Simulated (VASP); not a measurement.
Wanted: the native input for a VASP 6.6.1 run.

* Task: relaxation of cell and atoms
* Functional: PBE
* Potentials or basis: VASP PAW PBE potentials, release 64 (As)
* Cutoff: 500 eV
* k mesh: 12 × 12 × 1
* Occupations: fermi-dirac, width 0.03 eV
* Spin: no spin polarisation
* Dipole correction: yes
* Further INCAR settings: ALGO = Normal; EDIFF = 1e-07; NELMDL = -8; IBRION = 2; EDIFFG = -0.01; NSW = 32; ISIF = 3

The structure of As lies in POSCAR:

```
As
1.0
    2.5758509724      0.0000000000      0.0000000000
    0.0000000000      2.5758509724      0.0000000000
    0.0000000000      0.0000000000     23.8000000000
As
1
Direct
    0.0000000000      0.0000000000      0.4621848740
```

The input as run:

INCAR

```
ALGO = Normal ; DIPOL = 0.5 0.5 0.462
EDIFF = 1E-7 ; EDIFFG = -0.01
ENCUT = 500 ; GGA = PE
GGA_COMPAT = F ; IBRION = 2
IDIPOL = 3 ; ISIF = 3
ISMEAR = -1 ; LASPH = T
LCHARG = F ; LDIPOL = T
LREAL = F ; LWAVE = F
NELM = 120 ; NELMDL = -8
NELMIN = 4 ; NSW = 32
PREC = Accurate ; SIGMA = 0.03
```

KPOINTS

```
k-points
0
Gamma
  12 12 1
```

Potentials or basis: VASP PAW PBE potentials, release 64 (As).

Command:

```bash
$ cat potpaw_PBE.64/As/POTCAR > POTCAR
$ mpirun -np 1 vasp_std > vasp.out
```

Results of the run:

- Relaxed cell: a = 2.580 Å, b = 2.580 Å, c = 23.799 Å, α = 90.00°, β = 90.00°, γ = 90.00°
- Space group after relaxing (to 0.1 Å): P4/mmm (No. 123)
- Energy gained by relaxing: 0.1 meV/atom
- Ionic steps: 3
- Band gap on the k mesh: zero (an odd number of electrons rules out a gap without spin polarisation)

Caveat: an odd number of electrons without spin polarisation forces a metal; a magnetic or distorted state may lie lower.

It took 67 s on 1 thread of Intel Xeon 8481C, on a shared host, peak memory 0.25 GiB.
